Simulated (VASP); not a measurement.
## SiC: vibrations by perturbation theory with PBE

SiC:

```
Si C
1.0
     0.00000    2.18986    2.18986
     2.18986    0.00000    2.18986
     2.18986    2.18986    0.00000
Si C
1 1
Direct
  0.75000 0.75000 0.75000
  0.00000 0.00000 0.00000
```

```
Program                : VASP 6.6.1
Task                   : vibrations by perturbation theory
Functional             : PBE
Potentials or basis    : VASP PAW PBE potentials, release 64 (Si, C)
Cutoff                 : 600 eV
k mesh                 : 9 × 9 × 9
Occupations            : gaussian, width 0.01 eV
Spin                   : no spin polarisation
Dipole correction      : no
Further INCAR settings : ALGO = Normal; EDIFF = 1e-08; IBRION = 8; NSW = 1
```

```json
{
  "Electronic dielectric tensor (diagonal)": "7.08",
  "Born charges (mean of the diagonal)": "Si +2.69; C -2.69 e",
  "Highest phonon frequency at Γ, LO-TO splitting left out": "775 cm⁻¹"
}
```

Phonon frequencies in cm⁻¹ (negative: imaginary):
| q point | frequencies |
| --- | --- |
| (0.000, 0.000, 0.000) | 0 0 0 775 775 775 |

Electronic dielectric tensor:
```
7.08 0.00 0.00
0.00 7.08 0.00
0.00 0.00 7.08
```

Born effective charge tensors (e):
atom 1, Si
```
2.69 0.00 0.00
0.00 2.69 0.00
0.00 0.00 2.69
```
atom 2, C
```
-2.69  0.00  0.00
 0.00 -2.69  0.00
 0.00  0.00 -2.69
```

Run time: 5.3 min on 1 thread of Intel Xeon 8481C (shared host), peak memory 0.22 GiB.
